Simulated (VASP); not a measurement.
# Ta (Im-3m) in VASP: further runs

The runs below take Ta through single point, relaxation of cell and atoms, with r2SCAN.

All numbers are computed with VASP 6.6.1; they aren't measurements. Logs are shortened: lines on timing, memory, paths and dates and some standing lists are left out, and cuts for length are marked.

## Step 1: The cell of the first run

The structure is cubic, space group Im-3m (No. 229). Conventional cell: a = 3.303 Å, b = 3.303 Å, c = 3.303 Å, α = 90.00°, β = 90.00°, γ = 90.00°. Ta (site symmetry m-3m) has 14 Ta at 2.86 to 3.30 Å within 3.8 Å.

## Step 2: Single point, r2SCAN

Input file POSCAR:

```
Ta
1.0
   -1.6514654769      1.6514654769      1.6514654769
    1.6514654769     -1.6514654769      1.6514654769
    1.6514654769      1.6514654769     -1.6514654769
Ta
1
Direct
    0.0000000000      0.0000000000      0.0000000000
```

Input file INCAR.step1:

```
PREC = Accurate ; ENCUT = 520
ISMEAR = 0 ; SIGMA = 0.1
LREAL = False ; LASPH = True
NELM = 100 ; NBANDS = 12
GGA = PE ; ALGO = Normal
EDIFF = 1E-4 ; LWAVE = True
LCHARG = False
```

Input file INCAR.step2:

```
PREC = Accurate ; ENCUT = 520
EDIFF = 1E-7 ; ISMEAR = 0
SIGMA = 0.1 ; LREAL = False
LASPH = True ; NELM = 100
ALGO = Normal ; ISIF = 2
LWAVE = False ; LCHARG = True
METAGGA = R2SCAN ; LMIXTAU = True
LELF = True ; LVHAR = True
NBANDS = 12 ; ISTART = 1
```

Input file KPOINTS:

```
Automatic mesh
0
Gamma
  14 14 14
```

Potentials or basis: VASP PAW PBE potentials, release 64 (Ta_pv).

Started as:

```
$ cat potpaw_PBE.64/Ta_pv/POTCAR > POTCAR
$ cp INCAR.step1 INCAR
$ mpirun -np 1 vasp_std > vasp.out
$ cp INCAR.step2 INCAR
$ mpirun -np 1 vasp_std > vasp.out
```

OUTCAR:

```text
PREC = Accurate
   ENCUT = 520
   EDIFF = 1E-7
   ISMEAR = 0
   LREAL = False
   LASPH = True
   NELM = 100
   ISIF = 2
   METAGGA = R2SCAN
   ISTART = 1

 ion  position               nearest neighbor table
   1  0.000  0.000  0.000-

  LATTYP: Found a body centered cubic cell.
 ALAT       =     3.3029309538

  Lattice vectors:

 A1 = (  -1.6514654769,   1.6514654769,   1.6514654769)
 A2 = (   1.6514654769,  -1.6514654769,   1.6514654769)
 A3 = (   1.6514654769,   1.6514654769,  -1.6514654769)

Analysis of symmetry for initial positions (statically):
=====================================================================
 Subroutine PRICEL returns:
 Original cell was already a primitive cell.

 Routine SETGRP: Setting up the symmetry group for a
 body centered cubic supercell.

 Subroutine GETGRP returns: Found 48 space group operations
 (whereof 48 operations were pure point group operations)
 out of a pool of 48 trial point group operations.

The static configuration has the point symmetry O_h .

Analysis of symmetry for dynamics (positions and initial velocities):
=====================================================================
 Subroutine PRICEL returns:
 Original cell was already a primitive cell.

 Routine SETGRP: Setting up the symmetry group for a
 body centered cubic supercell.

 Subroutine GETGRP returns: Found 48 space group operations
 (whereof 48 operations were pure point group operations)
 out of a pool of 48 trial point group operations.

The dynamic configuration has the point symmetry O_h .

 Subroutine INISYM returns: Found 48 space group operations
 (whereof 48 operations are pure point group operations),
 and found     1 'primitive' translations

----------------------------------------------------------------------------------------

                                     Primitive cell

  volume of cell :      18.0164

  direct lattice vectors                    reciprocal lattice vectors
    -1.651465477  1.651465477  1.651465477     0.000000000  0.302761400  0.302761400
     1.651465477 -1.651465477  1.651465477     0.302761400  0.000000000  0.302761400
     1.651465477  1.651465477 -1.651465477     0.302761400  0.302761400  0.000000000

  length of vectors
     2.860422113  2.860422113  2.860422113     0.428169278  0.428169278  0.428169278

  position of ions in fractional coordinates (direct lattice)
     0.000000000  0.000000000  0.000000000

  ion indices of the primitive-cell ions
   primitive index   ion index
                 1           1

----------------------------------------------------------------------------------------

 KPOINTS: Automatic mesh

Automatic generation of k-mesh.
 Grid dimensions read from file:
 generate k-points for:   14   14   14

 Generating k-lattice:

  Cartesian coordinates                     Fractional coordinates (reciprocal lattice)
     0.000000000  0.021625814  0.021625814     0.071428571  0.000000000  0.000000000
     0.021625814  0.000000000  0.021625814     0.000000000  0.071428571  0.000000000
     0.021625814  0.021625814  0.000000000     0.000000000  0.000000000  0.071428571

  Length of vectors
     0.030583520  0.030583520  0.030583520

  Shift w.r.t. Gamma in fractional coordinates (k-lattice)
     0.000000000  0.000000000  0.000000000

 Subroutine IBZKPT returns following result:
 ===========================================

 Found    104 irreducible k-points:

 Following reciprocal coordinates:
            Coordinates               Weight
  0.000000  0.000000  0.000000      1.000000
  0.071429  0.000000  0.000000     12.000000
  0.142857  0.000000  0.000000     12.000000
  0.214286  0.000000  0.000000     12.000000
  0.285714  0.000000  0.000000     12.000000
  0.357143  0.000000  0.000000     12.000000
[... 16 lines left out ...]
  0.285714  0.285714  0.000000     24.000000
  0.357143  0.285714  0.000000     24.000000
 [... further k-points ...]
   k-points           NKPTS =    104   k-points in BZ     NKDIM =    104   number of bands    NBANDS=     12
   number of dos      NEDOS =    301   number of ions     NIONS =      1
   total plane-waves  NPLWV =  13824
   dimension x,y,z NGX =    24 NGY =   24 NGZ =   24
   dimension x,y,z NGXF=    48 NGYF=   48 NGZF=   48
   ions per type =               1
   NGX,Y,Z   is equivalent  to a cutoff of  13.95, 13.95, 13.95 a.u.
   NGXF,Y,Z  is equivalent  to a cutoff of  27.90, 27.90, 27.90 a.u.
 SYSTEM =  unknown system
   PREC   = accura    normal or accurate (medium, high low for compatibility)
   ISTART =      1    job   : 0-new  1-cont  2-samecut
   ICHARG =      0    charge: 1-file 2-atom 10-const
   ISPIN  =      1    spin polarized calculation?
   LNONCOLLINEAR =      F non collinear calculations
   LSORBIT =      F    spin-orbit coupling
   LASPH  =      T    aspherical Exc in radial PAW
   ENCUT  =  520.0 eV  38.22 Ry    6.18 a.u.   5.32  5.32  5.32*2*pi/ulx,y,z
   NELM   =    100;   NELMIN=  2; NELMDL=  0     # of ELM steps
   EDIFF  = 0.1E-06   stopping-criterion for ELM
   LREAL  =      F    real-space projection
   EDIFFG = 0.1E-05   stopping-criterion for IOM
   NSW    =      0    number of steps for IOM
   IBRION =     -1    ionic relax: 0-MD 1-quasi-New 2-CG
   NFREE  =      0    steps in history (QN), initial steepest desc. (CG)
   ISIF   =      2    stress and relaxation
   ISYM   =      2    0-nonsym 1-usesym 2-fastsym
   POTIM  = 0.5000    time-step for ionic-motion
   TEBEG  =    0.0;   TEEND  =   0.0 temperature during run
   PSTRESS=    0.0 pullay stress
   NELECT =      11.0000    total number of electrons
   NUPDOWN=      -1.0000    fix difference up-down
   EMIN   =  10.00;   EMAX   =-10.00  energy-range for DOS
   EFERMI =   0.00;   METHOD = LEGACY
   ISMEAR =     0;   SIGMA  =   0.10  broadening in eV -4-tet -1-fermi 0-gaus
   EFERMI_NEDOS =   21; number of points for ismear=-14 and -15
   IALGO  =     38    algorithm
   IMIX   =      4    mixing-type and parameters
     AMIX     =   0.40;   BMIX     =  1.00
     AMIX_MAG =   1.60;   BMIX_MAG =  1.00
  volume/ion in A,a.u.               =      18.02       121.58
  Fermi-wavevector in a.u.,A,eV,Ry     =   1.388832  2.624511 26.243638  1.928853
  Thomas-Fermi vector in A             =   2.512920
   LORBIT       =      0    0 simple, 1 ext, 2 COOP (PROOUT), +10 PAW based schemes
   METAGGA = R2SCAN    functional components
   LHFCALC =     F    Hartree Fock is set to
   AEXX    =    0.0000 exact exchange contribution
   IVDW    =     0    specifies the selected vdW correction
   LEPSILON=     F    determine dielectric tensor
   LRPA    =     F    only Hartree local field effects (RPA)
 non-spin polarized calculation
 Gauss-broadening in eV      SIGMA  =   0.10
  energy-cutoff  :      520.00
  volume of cell :       18.02
 maximum number of plane-waves:       496
 NGX is ok and might be reduce to    24

 number of electron      11.0000002 magnetization

 Free energy of the ion-electron system (eV)
  ---------------------------------------------------
  ext. energy  EPLUGINS =         0.00000000
  ---------------------------------------------------
  free energy    TOTEN  =       -48.58837256 eV

  energy without entropy =      -48.58420246  energy(sigma->0) =      -48.58628751

 E-fermi :   5.3434     XC(G=0): -13.7687

 val. band max:        5.3265747167   @ k =   0.1429   0.0714   0.0000
 cond. band min:       5.3937328520   @ k =  -0.2857   0.2857   0.1429
 fundamental gap:      0.0671581353
 Fermi energy:         5.3433665084

 k-point     1 :       0.0000    0.0000    0.0000
  band No.  band energies     occupation
      1     -28.8935      2.00000
      2     -28.8935      2.00000
      3     -28.8935      2.00000
      4      -3.0058      2.00000
      5       6.1665      0.00000
      6       6.1665      0.00000
      7       6.1665      0.00000
      8       9.6561      0.00000
      9       9.6561      0.00000
     10      17.4500      0.00000
     11      21.0987      0.00000
     12      21.0987      0.00000

 k-point     2 :       0.0714    0.0000    0.0000
  band No.  band energies     occupation
      1     -28.9601      2.00000
      2     -28.9137      2.00000
      3     -28.8939      2.00000
      4      -2.7681      2.00000
      5       6.0100      0.00000
      6       6.1156      0.00000
      7       6.3976      0.00000
      8       9.4081      0.00000
      9       9.6550      0.00000
     10      17.4499      0.00000
     11      21.3086      0.00000
     12      21.5166      0.00000

 k-point     3 :       0.1429    0.0000    0.0000
  band No.  band energies     occupation
      1     -29.1435      2.00000
      2     -28.9700      2.00000
      3     -28.8949      2.00000
      4      -2.0961      2.00000
      5       5.6011      0.00027
      6       5.8852      0.00000
      7       7.0791      0.00000
      8       9.0051      0.00000
      9       9.6737      0.00000
     10      17.4498      0.00000
     11      21.7423      0.00000
     12      22.7034      0.00000

 k-point     4 :       0.2143    0.0000    0.0000
  band No.  band energies     occupation
      1     -29.3999      2.00000
      2     -29.0504      2.00000
      3     -28.8965      2.00000
      4      -1.1234      2.00000
      5       5.0721      1.99987
      6       5.4494      0.13384
      7       8.1727      0.00000
      8       8.9233      0.00000
      9       9.7585      0.00000
     10      17.4495      0.00000
     11      21.6772      0.00000
     12      23.4513      0.00000

 k-point     5 :       0.2857    0.0000    0.0000
  band No.  band energies     occupation
      1     -29.6738      2.00000
      2     -29.1383      2.00000
      3     -28.8984      2.00000
      4      -0.1184      2.00000
      5       4.5503      2.00000
      6       5.1552      1.99223
      7       9.1622      0.00000
      8       9.6049      0.00000
      9       9.9421      0.00000
     10      17.4490      0.00000
     11      20.6148      0.00000
     12      21.9121      0.00000
[... 228 lines left out ...]
      1     -29.9219      2.00000
      2     -29.4040      2.00000
      3     -29.0186      2.00000
      4       1.9634      2.00000
      5       3.8708      2.00000
      6       4.7882      2.00000
      7       9.2023      0.00000
      8      10.5235      0.00000
      9      13.8630      0.00000
     10      17.3088      0.00000
     11      17.5040      0.00000
     12      20.7646      0.00000

 k-point    22 :       0.3571    0.2143    0.0000
  band No.  band energies     occupation
      1     -29.9553      2.00000
      2     -29.4843      2.00000
      3     -29.0256      2.00000
      4       2.0973      2.00000
      5       3.8852      2.00000
      6       5.0798      1.99981
      7       9.3999      0.00000
      8      10.6811      0.00000
      9      15.2116      0.00000
     10      15.9686      0.00000
     11      17.4561      0.00000
     12      19.7034      0.00000

 k-point    23 :       0.2857    0.2857    0.0000
  band No.  band energies     occupation
      1     -29.8879      2.00000
      2     -29.5592      2.00000
      3     -29.0406      2.00000
      4       2.5241      2.00000
      5       3.8342      2.00000
      6       4.6683      2.00000
      7       9.5912      0.00000
      8      10.4300      0.00000
      9      15.5910      0.00000
     10      15.7676      0.00000
     11      17.4552      0.00000
     12      19.6957      0.00000

 k-point    24 :       0.3571    0.2857    0.0000
  band No.  band energies     occupation
      1     -29.8406      2.00000
      2     -29.6513      2.00000
      3     -29.0470      2.00000
      4       2.6813      2.00000
      5       3.9799      2.00000
      6       4.5188      2.00000
      7       9.8372      0.00000
      8      10.4257      0.00000
      9      14.9235      0.00000
     10      16.8165      0.00000
     11      17.4539      0.00000
     12      18.6897      0.00000

 [... further k-points ...]

------------------------ aborting loop because EDIFF is reached ----------------------------------------

  FORCE on cell =-STRESS in cart. coord.  units (eV):
  Direction    XX          YY          ZZ          XY          YZ          ZX
  --------------------------------------------------------------------------------------
  -------------------------------------------------------------------------------------
  Total        0.0647389      0.0647389      0.0647389     -0.0000000     -0.0000000      0.0000000
  in kB        5.7571502      5.7571502      5.7571502     -0.0000000     -0.0000000      0.0000000
  external PRESSURE =       5.7571502 kB  Pullay stress =       0.0000000 kB

 VOLUME and BASIS-vectors are now :
 -----------------------------------------------------------------------------
  energy-cutoff  :      520.00
  volume of cell :       18.02
      direct lattice vectors                 reciprocal lattice vectors
    -1.651465477  1.651465477  1.651465477     0.000000000  0.302761400  0.302761400
     1.651465477 -1.651465477  1.651465477     0.302761400  0.000000000  0.302761400
     1.651465477  1.651465477 -1.651465477     0.302761400  0.302761400  0.000000000

 POSITION                                       TOTAL-FORCE (eV/Angst)
 -----------------------------------------------------------------------------------
      0.00000      0.00000      0.00000        -0.000000     -0.000000      0.000000
 -----------------------------------------------------------------------------------
    total drift:                               -0.000000      0.000000      0.000000

  FREE ENERGIE OF THE ION-ELECTRON SYSTEM (eV)
  ---------------------------------------------------
  free  energy   TOTEN  =       -48.5883725603 eV

  energy  without entropy=      -48.5842024597  energy(sigma->0) =      -48.58628751
```

Run time: 70 s. Hardware: 1 thread of Intel Xeon Platinum 8259CL at 2.50GHz (Skylake/Cascade Lake), shared host; peak memory 0.16 GiB.

What came out:

```
Free energy            : -48.5884 eV
Pressure               : 0.6 GPa
Band gap on the k mesh : zero (an odd number of electrons rules out a gap without spin polarisation)
```

Caveat: the PAW data sets were made with another functional, which shifts forces and pressure a little; spin-orbit coupling is left out, which moves the levels of the heavy elements.

## Step 3: Relaxation of cell and atoms, r2SCAN

POSCAR is that of step 2.

Input file INCAR.step1:

```
  PREC = Accurate
  ENCUT = 600
  ISMEAR = -1
  SIGMA = 0.15
  LREAL = False
  LASPH = True
  NELM = 80
  GGA = PE
  ALGO = Normal
  EDIFF = 1E-4
  LWAVE = True
  LCHARG = False
```

Input file INCAR.step2:

```
  PREC = Accurate
  ENCUT = 600
  EDIFF = 1E-7
  ISMEAR = -1
  SIGMA = 0.15
  LREAL = False
  LASPH = True
  NELM = 80
  ALGO = Normal
  ISIF = 3
  LWAVE = False
  LCHARG = False
  METAGGA = R2SCAN
  LMIXTAU = True
  IBRION = 2
  NSW = 80
  EDIFFG = -0.001
  ISTART = 1
```

Input file KPOINTS:

```
regular mesh
0
Gamma
  16 16 16
```

Potentials or basis: VASP PAW PBE potentials, release 64 (Ta_pv).

Started as:

```
$ cat potpaw_PBE.64/Ta_pv/POTCAR > POTCAR
$ cp INCAR.step1 INCAR
$ mpirun -np 1 vasp_std > vasp.out
$ cp INCAR.step2 INCAR
$ mpirun -np 1 vasp_std > vasp.out
```

Run time: 3.7 min. Hardware: 1 thread of Intel Xeon Platinum 8259CL at 2.50GHz (Skylake/Cascade Lake), shared host; peak memory 0.17 GiB.

The run converged. Its results:

```
Free energy                           : -48.6261 eV
Relaxed volume                        : 18.15 Å³/atom
Relaxed cell                          : a = 2.867 Å, b = 2.867 Å, c = 2.867 Å, α = 109.47°, β = 109.47°, γ = 109.47°
Space group after relaxing (to 0.1 Å) : Im-3m (No. 229)
Energy gained by relaxing             : 0.6 meV/atom
Ionic steps                           : 3
Pressure after relaxing               : 0.0 GPa
Band gap on the k mesh                : zero (an odd number of electrons rules out a gap without spin polarisation)
```

The path:
```
step  energy change (eV)  largest force (eV/Å)  pressure (GPa)  volume (Å³)
   1              0.0000                0.0000            1.49        18.02
   2              0.0027                0.0000           -3.33        18.46
   3             -0.0006                0.0000            0.00        18.15
```

Final structure:
```yaml
crystal:
  lattice:
    - [-1.65546, 1.65546, 1.65546]
    - [1.65546, -1.65546, 1.65546]
    - [1.65546, 1.65546, -1.65546]
  atoms:
    - { symbol: Ta, position: [0.00000, 0.00000, 0.00000] }
```

Levels at points of the mesh, in eV from the Fermi level:
| k point | band 3 | band 4 | band 5 | band 6 | band 7 | band 8 | band 9 |
| --- | --- | --- | --- | --- | --- | --- | --- |
| (0.00, 0.00, 0.00) | -34.27 | -8.32 | 0.82 | 0.82 | 0.82 | 4.28 | 4.28 |
| (0.50, 0.00, 0.00) | -34.28 | -4.55 | -1.57 | 1.41 | 4.15 | 5.21 | 7.99 |
| (0.50, 0.50, 0.50) | -35.11 | -3.92 | -3.92 | 7.03 | 7.03 | 7.03 | 8.92 |

Caveat: the PAW data sets were made with another functional, which shifts forces and pressure a little; spin-orbit coupling is left out, which moves the levels of the heavy elements.

The gap in the log of VASP goes by the Fermi energy; the results here count the filled bands.